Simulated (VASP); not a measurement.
**CaO: single point with HSE06**

The system is CaO.

```
Ca O
1.0
     0.00000    2.48578    2.39755
     2.39755    0.00000    2.39755
     2.39755    2.48578    0.00000
Ca O
1 1
Direct
  0.00000 0.00000 0.00000
  0.50000 0.50000 0.50000
```

This cell differs from its parent crystal: uniaxial y strain +3.7%.

* Program: VASP 6.6.1
* Task: single point
* Functional: HSE06
* Potentials or basis: VASP PAW PBE potentials, release 64 (Ca_sv, O)
* Cutoff: 520 eV
* k mesh: 6 × 6 × 6
* Occupations: gaussian, width 0.01 eV
* Spin: no spin polarisation

```yaml
Pressure: -2.7 GPa
Band_gap_on_the_k_mesh: 5.25 eV (least direct gap 5.70 eV)
```

Stress tensor (GPa, compression positive):
```
-1.17  0.00  0.00
 0.00 -5.81  0.00
 0.00  0.00 -1.17
```

Levels at points of the mesh, in eV from the valence-band top:
| k point | band 5 | band 6 | band 7 | band 8 | band 9 | band 10 | band 11 | band 12 |
| --- | --- | --- | --- | --- | --- | --- | --- | --- |
| (0.00, 0.00, 0.00) | -17.00 | -0.04 | 0.00 | 0.00 | 5.91 | 7.93 | 8.19 | 8.19 |
| (0.50, 0.00, 0.00) | -15.71 | -2.76 | -1.23 | -1.21 | 8.87 | 9.80 | 10.40 | 10.43 |
| (0.50, 0.50, 0.00) | -16.74 | -1.41 | -0.48 | -0.45 | 5.25 | 9.87 | 10.99 | 11.56 |
| (0.50, 0.00, 0.50) | -16.74 | -1.58 | -0.39 | -0.39 | 5.37 | 9.89 | 10.95 | 11.69 |

Run time: 70 min on 1 thread of Intel Xeon 8259CL (shared host), peak memory 0.28 GiB.

Caveat: the cell differs from its parent crystal (uniaxial y strain +3.7%); the PAW data sets were made with another functional, which shifts forces and pressure a little. A k mesh can miss the band edges.
